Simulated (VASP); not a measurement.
# PtS2 in VASP: single point with PBEsol+D4

Aim: the single point of PtS2 with PBEsol+D4.

Everything below comes from runs of VASP 6.6.1. Logs are shortened: lines on timing, memory, paths and dates and some standing lists are left out, and cuts for length are marked.

## Step 1: The cell of the first run

The cell holds a sheet with vacuum, 3 atoms: a = 3.517 Å, b = 3.517 Å, c = 28.720 Å, α = 90.00°, β = 90.00°, γ = 120.00°.

## Step 2: Single point, PBEsol+D4

INCAR

```
PREC = Accurate ; ENCUT = 400
EDIFF = 1E-6 ; ISMEAR = 0
SIGMA = 0.03 ; LREAL = F
LASPH = T ; NELM = 120
ALGO = Normal ; ISIF = 2
LWAVE = F ; LCHARG = F
LDIPOL = T ; IDIPOL = 3
DIPOL = 0.5 0.5 0.287 ; GGA = PS
IVDW = 13 ; NBANDS = 18
GGA_COMPAT = F ; NELMDL = -8
```

KPOINTS

```
Automatic mesh
0
Gamma
  12 12 1
```

POSCAR

```
PtS2
1.0
    3.5173297317      0.0000000000      0.0000000000
   -1.7586648658      3.0460969011      0.0000000000
    0.0000000000      0.0000000000     28.7200000024
S Pt
2 1
Direct
    0.3333333333      0.6666666667      0.2438920290
    0.6666666667      0.3333333333      0.3292277481
    0.0000000000      0.0000000000      0.2865598886
```

Potentials or basis: VASP PAW PBE potentials, release 64 (S, Pt).

Launch:

```console
$ cat potpaw_PBE.64/S/POTCAR potpaw_PBE.64/Pt/POTCAR > POTCAR
$ mpirun -np 1 vasp_std > vasp.out
```

OUTCAR:

```text
PREC = Accurate
   ENCUT = 400
   EDIFF = 1E-6
   ISMEAR = 0
   LREAL = F
   LASPH = T
   NELM = 120
   ISIF = 2
   GGA = PS
   IVDW = 13
   NELMDL = -8

 ion  position               nearest neighbor table
   1  0.333  0.667  0.244-   3 2.37   3 2.37   3 2.37
   2  0.667  0.333  0.329-   3 2.37   3 2.37   3 2.37
   3  0.000  0.000  0.287-   2 2.37   2 2.37   2 2.37   1 2.37   1 2.37   1 2.37

  LATTYP: Found a hexagonal cell.
 ALAT       =     3.5173297317
 C/A-ratio  =     8.1652850865

  Lattice vectors:

 A1 = (   3.5173297317,   0.0000000000,   0.0000000000)
 A2 = (  -1.7586648658,   3.0460969011,   0.0000000000)
 A3 = (   0.0000000000,   0.0000000000,  28.7200000024)

Analysis of symmetry for initial positions (statically):
=====================================================================
 Subroutine PRICEL returns:
 Original cell was already a primitive cell.

 Routine SETGRP: Setting up the symmetry group for a
 hexagonal supercell.

 Subroutine GETGRP returns: Found 12 space group operations
 (whereof  6 operations were pure point group operations)
 out of a pool of 24 trial point group operations.

The static configuration has the point symmetry C_3v.
 The point group associated with its full space group is D_3d.

Analysis of symmetry for dynamics (positions and initial velocities):
=====================================================================
 Subroutine PRICEL returns:
 Original cell was already a primitive cell.

 Routine SETGRP: Setting up the symmetry group for a
 hexagonal supercell.

 Subroutine GETGRP returns: Found 12 space group operations
 (whereof  6 operations were pure point group operations)
 out of a pool of 24 trial point group operations.

The dynamic configuration has the point symmetry C_3v.
 The point group associated with its full space group is D_3d.

 Subroutine INISYM returns: Found 12 space group operations
 (whereof  6 operations are pure point group operations),
 and found     1 'primitive' translations

----------------------------------------------------------------------------------------

                                     Primitive cell

  volume of cell :     307.7097

  direct lattice vectors                    reciprocal lattice vectors
     3.517329732  0.000000000  0.000000000     0.284306584  0.164144483  0.000000000
    -1.758664866  3.046096901  0.000000000     0.000000000  0.328288965  0.000000000
     0.000000000  0.000000000 28.720000002     0.000000000  0.000000000  0.034818942

  length of vectors
     3.517329732  3.517329732 28.720000002     0.328288965  0.328288965  0.034818942

  position of ions in fractional coordinates (direct lattice)
     0.333333333  0.666666667  0.243892029
     0.666666667  0.333333333  0.329227748
     0.000000000  0.000000000  0.286559889

  ion indices of the primitive-cell ions
   primitive index   ion index
                 1           1
                 2           2
                 3           3

----------------------------------------------------------------------------------------

 KPOINTS: Automatic mesh

Automatic generation of k-mesh.
 Grid dimensions read from file:
 generate k-points for:   12   12    1

 Generating k-lattice:

  Cartesian coordinates                     Fractional coordinates (reciprocal lattice)
     0.023692215  0.013678707  0.000000000     0.083333333 -0.000000000  0.000000000
     0.000000000  0.027357414  0.000000000     0.000000000  0.083333333  0.000000000
     0.000000000  0.000000000  0.034818942     0.000000000  0.000000000  1.000000000

  Length of vectors
     0.027357414  0.027357414  0.034818942

  Shift w.r.t. Gamma in fractional coordinates (k-lattice)
     0.000000000  0.000000000  0.000000000

 Subroutine IBZKPT returns following result:
 ===========================================

 Found     19 irreducible k-points:

 Following reciprocal coordinates:
            Coordinates               Weight
  0.000000  0.000000  0.000000      1.000000
  0.083333 -0.000000  0.000000      6.000000
  0.166667 -0.000000  0.000000      6.000000
  0.250000 -0.000000  0.000000      6.000000
  0.333333 -0.000000  0.000000      6.000000
  0.416667 -0.000000  0.000000      6.000000
[... 11 lines left out ...]
  0.333333  0.250000  0.000000     12.000000
  0.333333  0.333333  0.000000      2.000000
   k-points           NKPTS =     19   k-points in BZ     NKDIM =     19   number of bands    NBANDS=     18
   number of dos      NEDOS =    301   number of ions     NIONS =      3
   total plane-waves  NPLWV = 110592
   dimension x,y,z NGX =    24 NGY =   24 NGZ =  192
   dimension x,y,z NGXF=    48 NGYF=   48 NGZF=  384
   ions per type =               2   1
   NGX,Y,Z   is equivalent  to a cutoff of  11.34, 11.34, 11.11 a.u.
   NGXF,Y,Z  is equivalent  to a cutoff of  22.69, 22.69, 22.23 a.u.
 SYSTEM =  unknown system
   PREC   = accura    normal or accurate (medium, high low for compatibility)
   ISTART =      0    job   : 0-new  1-cont  2-samecut
   ICHARG =      2    charge: 1-file 2-atom 10-const
   ISPIN  =      1    spin polarized calculation?
   LNONCOLLINEAR =      F non collinear calculations
   LSORBIT =      F    spin-orbit coupling
   LASPH  =      T    aspherical Exc in radial PAW
   ENCUT  =  400.0 eV  29.40 Ry    5.42 a.u.   5.74  5.74 46.84*2*pi/ulx,y,z
   NELM   =    120;   NELMIN=  2; NELMDL= -8     # of ELM steps
   EDIFF  = 0.1E-05   stopping-criterion for ELM
   LREAL  =      F    real-space projection
   EDIFFG = 0.1E-04   stopping-criterion for IOM
   NSW    =      0    number of steps for IOM
   IBRION =     -1    ionic relax: 0-MD 1-quasi-New 2-CG
   NFREE  =      0    steps in history (QN), initial steepest desc. (CG)
   ISIF   =      2    stress and relaxation
   ISYM   =      2    0-nonsym 1-usesym 2-fastsym
   POTIM  = 0.5000    time-step for ionic-motion
   TEBEG  =    0.0;   TEEND  =   0.0 temperature during run
   PSTRESS=    0.0 pullay stress
   NELECT =      22.0000    total number of electrons
   NUPDOWN=      -1.0000    fix difference up-down
   EMIN   =  10.00;   EMAX   =-10.00  energy-range for DOS
   EFERMI =   0.00;   METHOD = LEGACY
   ISMEAR =     0;   SIGMA  =   0.03  broadening in eV -4-tet -1-fermi 0-gaus
   EFERMI_NEDOS =   21; number of points for ismear=-14 and -15
   IALGO  =     38    algorithm
   IMIX   =      4    mixing-type and parameters
     AMIX     =   0.40;   BMIX     =  1.00
     AMIX_MAG =   1.60;   BMIX_MAG =  1.00
  volume/ion in A,a.u.               =     102.57       692.18
  Fermi-wavevector in a.u.,A,eV,Ry     =   0.679467  1.284007  6.281483  0.461676
  Thomas-Fermi vector in A             =   1.757674
   LORBIT       =      0    0 simple, 1 ext, 2 COOP (PROOUT), +10 PAW based schemes
   GGA     = PS    functional components
   LHFCALC =     F    Hartree Fock is set to
   AEXX    =    0.0000 exact exchange contribution
   IVDW    =    13    specifies the selected vdW correction
   LEPSILON=     F    determine dielectric tensor
   LRPA    =     F    only Hartree local field effects (RPA)
 non-spin polarized calculation
 Gauss-broadening in eV      SIGMA  =   0.03
  energy-cutoff  :      400.00
  volume of cell :      307.71
 maximum number of plane-waves:      5632
 NGX is ok and might be reduce to    24

 dipolmoment           0.000000      0.000000     -0.000000 electrons x Angstroem

 number of electron      21.9999997 magnetization

 dipolmoment           0.000000      0.000000      0.000000 electrons x Angstroem

 Free energy of the ion-electron system (eV)
  ---------------------------------------------------
  ext. energy  EPLUGINS =         0.00000000
  ---------------------------------------------------
  free energy    TOTEN  =       -16.93737434 eV

  energy without entropy =      -16.93737434  energy(sigma->0) =      -16.93737434

 E-fermi :  -4.0314     XC(G=0):  -2.3552

 val. band max:       -4.1720344638   @ k =   0.1667   0.1667   0.0000
 cond. band min:      -2.3477781122   @ k =   0.2500  -0.0000   0.0000
 fundamental gap:      1.8242563517
 Fermi energy:        -4.0313545342

 k-point     1 :       0.0000    0.0000    0.0000
  band No.  band energies     occupation
      1     -18.4331      2.00000
      2     -16.0546      2.00000
      3      -9.9580      2.00000
      4      -9.9580      2.00000
      5      -9.6182      2.00000
      6      -7.1934      2.00000
[... 10 lines left out ...]
     17       2.1770      0.00000
     18       2.6113      0.00000

 k-point     2 :       0.0833   -0.0000    0.0000
  band No.  band energies     occupation
      1     -18.3410      2.00000
      2     -16.0765      2.00000
      3      -9.9511      2.00000
      4      -9.9009      2.00000
      5      -9.5351      2.00000
      6      -7.3316      2.00000
[... 10 lines left out ...]
     17       2.3138      0.00000
     18       2.7466      0.00000

 k-point     3 :       0.1667   -0.0000    0.0000
  band No.  band energies     occupation
      1     -18.0756      2.00000
      2     -16.1367      2.00000
      3      -9.9120      2.00000
      4      -9.7483      2.00000
      5      -9.2983      2.00000
      6      -7.7832      2.00000
[... 10 lines left out ...]
     17       2.7502      0.00000
     18       2.9727      0.00000

 k-point     4 :       0.2500   -0.0000    0.0000
  band No.  band energies     occupation
      1     -17.6737      2.00000
      2     -16.2180      2.00000
      3      -9.8407      2.00000
      4      -9.5606      2.00000
      5      -9.0103      2.00000
      6      -8.4049      2.00000
[... 270 lines left out ...]
      4      -9.5370      2.00000
      5      -8.9132      2.00000
      6      -8.0493      2.00000
[... 10 lines left out ...]
     17       5.2154      0.00000
     18       5.2230      0.00000

 k-point    18 :       0.3333    0.2500    0.0000
  band No.  band energies     occupation
      1     -16.4668      2.00000
      2     -16.3679      2.00000
      3     -10.1125      2.00000
      4      -9.5562      2.00000
      5      -9.0549      2.00000
      6      -7.8412      2.00000
[... 10 lines left out ...]
     17       5.2794      0.00000
     18       5.7208      0.00000

 k-point    19 :       0.3333    0.3333    0.0000
  band No.  band energies     occupation
      1     -16.3798      2.00000
      2     -16.3798      2.00000
      3      -9.7536      2.00000
      4      -9.5775      2.00000
      5      -9.5775      2.00000
      6      -7.7421      2.00000
[... 10 lines left out ...]
     17       5.2938      0.00000
     18       5.4023      0.00000

------------------------ aborting loop because EDIFF is reached ----------------------------------------

 vacuum level on the upper side and lower side of the slab       (xc-potential included)        -0.036        -0.036

  DFT-D4 for vdW energy calculation

  Edisp (eV):   -0.45206

  FORCE on cell =-STRESS in cart. coord.  units (eV):
  Direction    XX          YY          ZZ          XY          YZ          ZX
  --------------------------------------------------------------------------------------
  -------------------------------------------------------------------------------------
  Total      -0.14103    -0.14103    -0.09441    -0.00000    -0.00000     0.00000
  in kB      -0.73429    -0.73429    -0.49156    -0.00000    -0.00000     0.00000
  external pressure =       -0.65 kB  Pullay stress =        0.00 kB

 VOLUME and BASIS-vectors are now :
 -----------------------------------------------------------------------------
  energy-cutoff  :      400.00
  volume of cell :      307.71
      direct lattice vectors                 reciprocal lattice vectors
     3.517329732  0.000000000  0.000000000     0.284306584  0.164144483  0.000000000
    -1.758664866  3.046096901  0.000000000     0.000000000  0.328288965  0.000000000
     0.000000000  0.000000000 28.720000002     0.000000000  0.000000000  0.034818942

 POSITION                                       TOTAL-FORCE (eV/Angst)
 -----------------------------------------------------------------------------------
     -0.00000      2.03073      7.00458        -0.000000     -0.000000      0.024653
      1.75866      1.01537      9.45542        -0.000000      0.000000     -0.024653
      0.00000      0.00000      8.23000         0.000000     -0.000000      0.000000
 -----------------------------------------------------------------------------------
    total drift:                               -0.000000      0.000000      0.000023

  FREE ENERGIE OF THE ION-ELECTRON SYSTEM (eV)
  ---------------------------------------------------
  free  energy   TOTEN  =       -17.3894333798 eV

  energy  without entropy=      -17.3894333798  energy(sigma->0) =      -17.38943338

 vacuum level on the upper side and lower side of the slab         2.162         2.162
```

It took 2.8 min on 1 thread of Intel Xeon 8481C, shared host; peak memory 0.34 GiB.

Results:

```yaml
Free_energy: -17.3894 eV
Largest_force: 0.025 eV/Å
Band_gap_on_the_k_mesh: 1.82 eV (least direct gap 1.98 eV)
Dispersion_energy_per_atom: -0.151 eV
```

Forces on the atoms (eV/Å):
```
S    0.000  0.000  0.025
S    0.000  0.000 -0.025
Pt   0.000  0.000  0.000
```

Levels at points of the mesh, in eV from the valence-band top:
```csv
k point,band 9,band 10,band 11,band 12,band 13,band 14
"(0.00, 0.00, 0.00)",-0.74,-0.25,-0.25,3.35,3.35,5.50
"(0.50, 0.00, 0.00)",-2.07,-1.74,-1.48,2.98,3.11,5.55
```

Caveat: the PAW data sets were made with another functional, which shifts forces and pressure a little; spin-orbit coupling is left out, which moves the levels of the heavy elements.
